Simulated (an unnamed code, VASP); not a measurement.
**Two plane-wave programs on TaC**

The input INCAR:

```
SYSTEM = TaC
ALGO = Normal
DIPOL = 0.5 0.5 0.360
EDIFF = 1E-6
ENCUT = 520
GGA_COMPAT = .False.
IDIPOL = 3
ISIF = 2
ISMEAR = 1
LASPH = .True.
LCHARG = .False.
LDIPOL = .True.
LREAL = .False.
LWAVE = .False.
NBANDS = 40
NELM = 120
NELMDL = -8
PREC = Accurate
SIGMA = 0.1
```

Contents of KPOINTS:

```
k-points
0
Gamma
  12 12 1
  0 0 0
```

The input POSCAR:

```
TaC
1.0
    3.1210659782      0.0000000000      0.0000000000
    0.0000000000      3.1210659782      0.0000000000
    0.0000000000      0.0000000000     25.6938023194
Ta C
4 4
Direct
    0.0000000000      0.0000000000      0.2335193494
    0.5000000000      0.5000000000      0.3172969480
    0.0000000000      0.0000000000      0.4029876418
    0.5000000000      0.5000000000      0.4906131775
    0.5000000000      0.5000000000      0.2335193494
    0.0000000000      0.0000000000      0.3152865749
    0.5000000000      0.5000000000      0.4039690437
    0.0000000000      0.0000000000      0.4859175063
```

Input for the unnamed code:

```yaml
crystal:
  lattice:
    - [3.1210659782, 0.0, 0.0]
    - [0.0, 3.1210659782, 0.0]
    - [0.0, 0.0, 25.6938023194]
  atoms:
    - { symbol: Ta, position: [0.0, 0.0, 0.2335193494] }
    - { symbol: C, position: [0.5, 0.5, 0.2335193494] }
    - { symbol: Ta, position: [0.5, 0.5, 0.317296948] }
    - { symbol: C, position: [0.0, 0.0, 0.3152865749] }
    - { symbol: Ta, position: [0.0, 0.0, 0.4029876418] }
    - { symbol: C, position: [0.5, 0.5, 0.4039690437] }
    - { symbol: Ta, position: [0.5, 0.5, 0.4906131775] }
    - { symbol: C, position: [0.0, 0.0, 0.4859175063] }
basis:
  ecutwfc: 420
kpoints:
  mp_grid: { grid: [12, 12, 1] }
hamiltonian:
  xc: lda
  pseudopotentials: { kind: paw, paw: { folder: soft_1 } }
scf:
  occupations: { method: methfessel_paxton, width: 0.1 }
  n_extra_bands: 8
  max_iter: 160
output:
  forces: true
  eigenvalues: true
efield:
  axis: 3
  dipole_correction: true
```

Alike in both runs: task single point; functional LDA; k mesh 12 × 12 × 1; occupations methfessel-paxton of order 1, width 0.1 eV; no spin polarisation.

|  | VASP | unnamed code |
| --- | --- | --- |
| version | VASP 6.6.1 | unnamed code |
| potentials or method | VASP PAW LDA potentials, release 64 (Ta_pv, C) | scalar-relativistic, plane waves, PAW |
| plane-wave cutoff (eV) | 520 | 420 |
| valence electrons in the cell | 60 | 68 |

|  | VASP | unnamed code | unnamed code less VASP |
| --- | --- | --- | --- |
| gap on the k mesh at the Fermi level (eV) | none | none | - |
| rms of the force components (eV/Å) | 0.962 | 0.967 | +0.0047 |

The unnamed code warns that its potentials were made for another functional, while VASP's fit it. LDA's correlation is that of Perdew and Zunger in VASP and of Perdew and Wang (1992) in the unnamed code. A gap of «none» marks a metal or a gap that the smearing closes. VASP's potentials hold 60 valence electrons a cell and the unnamed code's 68, so a difference there can come from the potentials and not from the codes.

Neither program's run includes spin-orbit coupling.

Cost of the runs:

- unnamed code: 5 s of wall time on 4 threads of an Intel Xeon 6975P-C (Granite Rapids), started by `dft run input.yaml --threads 4 --pin off --max-ram 10240MiB --backend cpu --events-out ev --progress --plain --runs-dir out`.

Each run was timed once on a host shared with other jobs, which can slow it. A run may also have computed things that aren't shown. The unnamed code was a development build.
